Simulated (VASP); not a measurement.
# BP in VASP: further runs, part 2 of 2

VASP 6.6.1.

## Step 3: Single point, r2SCAN (equal xy, yz and zx engineering shears of +0.5 %)

POSCAR

```
BP
1.0
    0.0113412880      2.2739282484      2.2739282484
    2.2739282484      0.0113412880      2.2739282484
    2.2739282484      2.2739282484      0.0113412880
B P
1 1
Direct
   -0.0001877933     -0.0001877933     -0.0001877933
    0.7501877933      0.7501877933      0.7501877933
```

INCAR.step1

```
PREC     = Accurate       # precision mode
ENCUT    = 550            # plane-wave cutoff, eV
ISMEAR   = 0              # smearing method
SIGMA    = 0.01           # smearing width, eV
LREAL    = F              # projectors in reciprocal space
LASPH    = T              # aspherical terms in the spheres
NELM     = 120            # most SCF steps
NBANDS   = 11             # bands
GGA      = PE             # functional
ALGO     = Normal         # electronic algorithm
EDIFF    = 1E-5           # SCF threshold, eV
LWAVE    = T              # write WAVECAR
LCHARG   = F              # write CHGCAR
GGA_COMPAT= F
```

INCAR.step2

```
PREC     = Accurate       # precision mode
ENCUT    = 550            # plane-wave cutoff, eV
EDIFF    = 1E-6           # SCF threshold, eV
ISMEAR   = 0              # smearing method
SIGMA    = 0.01           # smearing width, eV
LREAL    = F              # projectors in reciprocal space
LASPH    = T              # aspherical terms in the spheres
NELM     = 120            # most SCF steps
ALGO     = Normal         # electronic algorithm
ISIF     = 2              # what is computed and relaxed
LWAVE    = F              # write WAVECAR
LCHARG   = F              # write CHGCAR
METAGGA  = R2SCAN         # meta-GGA
LMIXTAU  = T            
NBANDS   = 11             # bands
ISTART   = 1            
GGA_COMPAT= F
```

KPOINTS

```
Automatic mesh
0
Gamma
  8 8 8
```

Potentials or basis: VASP PAW PBE potentials, release 64 (B, P).

On the command line:

```
$ cat potpaw_PBE.64/B/POTCAR potpaw_PBE.64/P/POTCAR > POTCAR
$ cp INCAR.step1 INCAR
$ mpirun -np 1 vasp_std > vasp.out
$ cp INCAR.step2 INCAR
$ mpirun -np 1 vasp_std > vasp.out
```

OUTCAR:

```text
PREC = Accurate
   ENCUT = 550
   EDIFF = 1E-6
   ISMEAR = 0
   LREAL = F
   LASPH = T
   NELM = 120
   ISIF = 2
   METAGGA = R2SCAN
   ISTART = 1

 ion  position               nearest neighbor table
   1  1.000  1.000  1.000-   2 1.96   2 1.96   2 1.96   2 1.97
   2  0.750  0.750  0.750-   1 1.96   1 1.96   1 1.96   1 1.97

  LATTYP: Found a trigonal (rhomboedric) cell.
 ALAT       =     3.2158401674
 COS(alpha) =     0.5049812503

  Lattice vectors:

 A1 = (   0.0113412880,   2.2739282484,   2.2739282484)
 A2 = (   2.2739282484,   0.0113412880,   2.2739282484)
 A3 = (   2.2739282484,   2.2739282484,   0.0113412880)

Analysis of symmetry for initial positions (statically):
=====================================================================
 Subroutine PRICEL returns:
 Original cell was already a primitive cell.

 Routine SETGRP: Setting up the symmetry group for a
 trigonal (rhombohedral) supercell.

 Subroutine GETGRP returns: Found  6 space group operations
 (whereof  6 operations were pure point group operations)
 out of a pool of 12 trial point group operations.

The static configuration has the point symmetry C_3v.

Analysis of symmetry for dynamics (positions and initial velocities):
=====================================================================
 Subroutine PRICEL returns:
 Original cell was already a primitive cell.

 Routine SETGRP: Setting up the symmetry group for a
 trigonal (rhombohedral) supercell.

 Subroutine GETGRP returns: Found  6 space group operations
 (whereof  6 operations were pure point group operations)
 out of a pool of 12 trial point group operations.

The dynamic configuration has the point symmetry C_3v.

 Subroutine INISYM returns: Found  6 space group operations
 (whereof  6 operations are pure point group operations),
 and found     1 'primitive' translations

----------------------------------------------------------------------------------------

                                     Primitive cell

  volume of cell :      23.3399

  direct lattice vectors                    reciprocal lattice vectors
     0.011341288  2.273928248  2.273928248    -0.221535698  0.220436265  0.220436265
     2.273928248  0.011341288  2.273928248     0.220436265 -0.221535698  0.220436265
     2.273928248  2.273928248  0.011341288     0.220436265  0.220436265 -0.221535698

  length of vectors
     3.215840167  3.215840167  3.215840167     0.382442622  0.382442622  0.382442622

  position of ions in fractional coordinates (direct lattice)
     0.999812207  0.999812207  0.999812207
     0.750187793  0.750187793  0.750187793

  ion indices of the primitive-cell ions
   primitive index   ion index
                 1           1
                 2           2

----------------------------------------------------------------------------------------

 KPOINTS: Automatic mesh

Automatic generation of k-mesh.
 Grid dimensions read from file:
 generate k-points for:    8    8    8

 Generating k-lattice:

  Cartesian coordinates                     Fractional coordinates (reciprocal lattice)
    -0.027691962  0.027554533  0.027554533     0.125000000 -0.000000000 -0.000000000
     0.027554533 -0.027691962  0.027554533    -0.000000000  0.125000000 -0.000000000
     0.027554533  0.027554533 -0.027691962    -0.000000000 -0.000000000  0.125000000
[... 40 lines left out ...]
   number of dos      NEDOS =    301   number of ions     NIONS =      2
   total plane-waves  NPLWV =  21952
   dimension x,y,z NGX =    28 NGY =   28 NGZ =   28
   dimension x,y,z NGXF=    56 NGYF=   56 NGZF=   56
   ions per type =               1   1
   NGX,Y,Z   is equivalent  to a cutoff of  14.47, 14.47, 14.47 a.u.
   NGXF,Y,Z  is equivalent  to a cutoff of  28.95, 28.95, 28.95 a.u.
 SYSTEM =  unknown system
   PREC   = accura    normal or accurate (medium, high low for compatibility)
   ISTART =      1    job   : 0-new  1-cont  2-samecut
   ICHARG =      0    charge: 1-file 2-atom 10-const
   ISPIN  =      1    spin polarized calculation?
   LNONCOLLINEAR =      F non collinear calculations
   LSORBIT =      F    spin-orbit coupling
   LASPH  =      T    aspherical Exc in radial PAW
   ENCUT  =  550.0 eV  40.42 Ry    6.36 a.u.   6.15  6.15  6.15*2*pi/ulx,y,z
   NELM   =    120;   NELMIN=  2; NELMDL=  0     # of ELM steps
   EDIFF  = 0.1E-05   stopping-criterion for ELM
   LREAL  =      F    real-space projection
   EDIFFG = 0.1E-04   stopping-criterion for IOM
   NSW    =      0    number of steps for IOM
   IBRION =     -1    ionic relax: 0-MD 1-quasi-New 2-CG
   NFREE  =      0    steps in history (QN), initial steepest desc. (CG)
   ISIF   =      2    stress and relaxation
   ISYM   =      2    0-nonsym 1-usesym 2-fastsym
   POTIM  = 0.5000    time-step for ionic-motion
   TEBEG  =    0.0;   TEEND  =   0.0 temperature during run
   PSTRESS=    0.0 pullay stress
   NELECT =       8.0000    total number of electrons
   NUPDOWN=      -1.0000    fix difference up-down
   EMIN   =  10.00;   EMAX   =-10.00  energy-range for DOS
   EFERMI =   0.00;   METHOD = LEGACY
   ISMEAR =     0;   SIGMA  =   0.01  broadening in eV -4-tet -1-fermi 0-gaus
   EFERMI_NEDOS =   21; number of points for ismear=-14 and -15
   IALGO  =     38    algorithm
   IMIX   =      4    mixing-type and parameters
     AMIX     =   0.40;   BMIX     =  1.00
     AMIX_MAG =   1.60;   BMIX_MAG =  1.00
  volume/ion in A,a.u.               =      11.67        78.75
  Fermi-wavevector in a.u.,A,eV,Ry     =   1.145702  2.165064 17.859470  1.312634
  Thomas-Fermi vector in A             =   2.282390
   LORBIT       =      0    0 simple, 1 ext, 2 COOP (PROOUT), +10 PAW based schemes
   METAGGA = R2SCAN    functional components
   LHFCALC =     F    Hartree Fock is set to
   AEXX    =    0.0000 exact exchange contribution
   IVDW    =     0    specifies the selected vdW correction
   LEPSILON=     F    determine dielectric tensor
   LRPA    =     F    only Hartree local field effects (RPA)
 non-spin polarized calculation
 Gauss-broadening in eV      SIGMA  =   0.01
  energy-cutoff  :      550.00
  volume of cell :       23.34
 maximum number of plane-waves:       700
 NGX is ok and might be reduce to    28
   NGX = 13   NGY = 13   NGZ = 13

 number of electron       8.0000000 magnetization

 Free energy of the ion-electron system (eV)
  ---------------------------------------------------
  ext. energy  EPLUGINS =         0.00000000
  ---------------------------------------------------
  free energy    TOTEN  =       -17.30946586 eV

  energy without entropy =      -17.30946586  energy(sigma->0) =      -17.30946586

 E-fermi :   7.5530     XC(G=0): -11.5050

 val. band max:        7.4227498870   @ k =   0.0000   0.0000   0.0000
 cond. band min:       8.8757374479   @ k =   0.3750   0.3750  -0.0000
 fundamental gap:      1.4529875608
 Fermi energy:         7.5529551417

 k-point     1 :       0.0000    0.0000    0.0000
  band No.  band energies     occupation
      1      -8.8672      2.00000
      2       7.3584      2.00000
      3       7.4227      2.00000
      4       7.4227      2.00000
      5      10.9526      0.00000
      6      11.0875      0.00000
      7      11.0875      0.00000
      8      15.4319      0.00000
      9      19.8142      0.00000
     10      20.0515      0.00000
     11      20.0515      0.00000
[... 309 lines left out ...]
 k-point    24 :       0.3750    0.1250    0.1250
  band No.  band energies     occupation
      1      -7.0512      2.00000
      2       1.4561      2.00000
      3       4.0938      2.00000
      4       6.1943      2.00000
      5      12.2683      0.00000
      6      12.7430      0.00000
      7      13.4583      0.00000
      8      17.0578      0.00000
      9      17.8926      0.00000
     10      21.4669      0.00000
     11      23.0204      0.00000

 [... further k-points ...]

------------------------ aborting loop because EDIFF is reached ----------------------------------------

  FORCE on cell =-STRESS in cart. coord.  units (eV):
  Direction    XX          YY          ZZ          XY          YZ          ZX
  --------------------------------------------------------------------------------------
  -------------------------------------------------------------------------------------
  Total       -0.0710468     -0.0710468     -0.0710468     -0.1438008     -0.1438008     -0.1438008
  in kB       -4.8770392     -4.8770392     -4.8770392     -9.8712694     -9.8712694     -9.8712694
  external PRESSURE =      -4.8770392 kB  Pullay stress =       0.0000000 kB

 VOLUME and BASIS-vectors are now :
 -----------------------------------------------------------------------------
  energy-cutoff  :      550.00
  volume of cell :       23.34
      direct lattice vectors                 reciprocal lattice vectors
     0.011341288  2.273928248  2.273928248    -0.221535698  0.220436265  0.220436265
     2.273928248  0.011341288  2.273928248     0.220436265 -0.221535698  0.220436265
     2.273928248  2.273928248  0.011341288     0.220436265  0.220436265 -0.221535698

 POSITION                                       TOTAL-FORCE (eV/Angst)
 -----------------------------------------------------------------------------------
      4.55834      4.55834      4.55834         0.000665      0.000665      0.000665
      3.42025      3.42025      3.42025        -0.000665     -0.000665     -0.000665
 -----------------------------------------------------------------------------------
    total drift:                                0.000002      0.000002      0.000002

  FREE ENERGIE OF THE ION-ELECTRON SYSTEM (eV)
  ---------------------------------------------------
  free  energy   TOTEN  =       -17.3094658552 eV

  energy  without entropy=      -17.3094658552  energy(sigma->0) =      -17.30946586
```

It took 99 s on 1 thread of Intel Xeon 8481C, shared host; peak memory 0.17 GiB.

What came out:

- Free energy: -17.3095 eV
- Pressure: -0.5 GPa
- Band gap on the k mesh: 1.45 eV (least direct gap 3.53 eV)

Stress tensor (GPa, compression positive):
```
-0.49 -0.99 -0.99
-0.99 -0.49 -0.99
-0.99 -0.99 -0.49
```

Levels at points of the mesh, in eV from the valence-band top:
```
           k point  band 1  band 2  band 3  band 4  band 5  band 6  band 7  band 8  band 9
(0.00, 0.00, 0.00)  -16.29   -0.06    0.00    0.00    3.53    3.66    3.66    8.01   12.39
(0.50, 0.00, 0.00)  -12.77   -9.53   -1.92   -1.90    4.08    4.96    5.03   10.88   15.37
(0.50, 0.50, 0.00)  -11.12   -9.15   -4.41   -4.33    1.51    1.90   13.03   13.07   16.39
(0.50, 0.50, 0.50)  -12.86   -9.53   -1.83   -1.83    4.23    5.05    5.05   10.96   15.43
```

Caveat: the cell differs from its parent crystal (equal xy, yz and zx engineering shears of +0.5 %); the PAW data sets were made with another functional, which shifts forces and pressure a little.

## Step 4: Single point, r2SCAN (z stretched by +0.5 %, x and y held)

POSCAR

```
BP
1.0
    0.0000000000      2.2682576044      2.2795988924
    2.2682576044      0.0000000000      2.2795988924
    2.2682576044      2.2682576044      0.0000000000
B P
1 1
Direct
    0.0000000000      0.0000000000      0.0000000000
    0.7500000000      0.7500000000      0.7500000000
```

INCAR.step1

```
SYSTEM = BP
PREC = Accurate
ENCUT = 550
ISMEAR = 0
SIGMA = 0.01
LREAL = .FALSE.
LASPH = .TRUE.
NELM = 120
NBANDS = 11
GGA = PE
ALGO = Normal
EDIFF = 1E-5
LWAVE = .TRUE.
LCHARG = .FALSE.
GGA_COMPAT = .FALSE.
```

INCAR.step2

```
SYSTEM = BP
PREC = Accurate
ENCUT = 550
EDIFF = 1E-6
ISMEAR = 0
SIGMA = 0.01
LREAL = .FALSE.
LASPH = .TRUE.
NELM = 120
ALGO = Normal
ISIF = 2
LWAVE = .FALSE.
LCHARG = .FALSE.
METAGGA = R2SCAN
LMIXTAU = .TRUE.
NBANDS = 11
ISTART = 1
GGA_COMPAT = .FALSE.
```

KPOINTS

```
regular mesh
0
G
  8 8 8
  0 0 0
```

On the command line:

```
$ cat potpaw_PBE.64/B/POTCAR potpaw_PBE.64/P/POTCAR > POTCAR
$ cp INCAR.step1 INCAR
$ mpirun -np 1 vasp_std > vasp.out
$ cp INCAR.step2 INCAR
$ mpirun -np 1 vasp_std > vasp.out
```

Run time: 68 s. Hardware: 1 thread of Intel Xeon 8481C, shared host; peak memory 0.16 GiB.

Results (log left out):

| Quantity | Value |
| --- | --- |
| Free energy | -17.3096 eV |
| Pressure | -1.3 GPa |
| Band gap on the k mesh | 1.44 eV (least direct gap 3.61 eV) |

Stress tensor (GPa, compression positive):
```
-0.85  0.00  0.00
 0.00 -0.85  0.00
 0.00  0.00 -2.29
```

Levels at points of the mesh, in eV from the valence-band top:
| k point | band 2 | band 3 | band 4 | band 5 | band 6 | band 7 |
| --- | --- | --- | --- | --- | --- | --- |
| (0.00, 0.00, 0.00) | -0.05 | 0.00 | 0.00 | 3.61 | 3.61 | 3.64 |
| (0.50, 0.00, 0.00) | -9.49 | -1.91 | -1.84 | 4.09 | 4.99 | 5.04 |
| (0.50, 0.50, 0.00) | -9.15 | -4.31 | -4.31 | 1.57 | 1.94 | 13.01 |
| (0.50, 0.00, 0.50) | -9.11 | -4.37 | -4.36 | 1.51 | 1.87 | 12.95 |

Caveat: the cell differs from its parent crystal (z stretched by +0.5 %, x and y held); the PAW data sets were made with another functional, which shifts forces and pressure a little.

## Step 5: Overview

| cell | gap on the mesh (eV) | pressure (GPa) |
| --- | --- | --- |
| a = 3.200, b = 3.200, c = 3.208 Å, angles 59.9, 59.9, 60.2°, 2 atoms, atomic positions A | 1.39 | 0.4 |
| a = 3.216 Å, angles 59.7°, 2 atoms, atomic positions B | 1.45 | -0.5 |
| a = 3.216, b = 3.216, c = 3.208 Å, angles 60.1, 60.1, 59.8°, 2 atoms, atomic positions A | 1.44 | -1.3 |

Alike in all rows: task single point; level r2SCAN; potentials or basis VASP PAW PBE potentials, release 64 (B, P); no spin polarisation; k mesh 8 × 8 × 8; cutoff (eV) 550; smearing gaussian 0.01 eV.

Caveats: the PAW data sets were made with another functional, which shifts forces and pressure a little.

Total energies depend on the potentials used, so only differences within one code and one set of settings carry meaning.
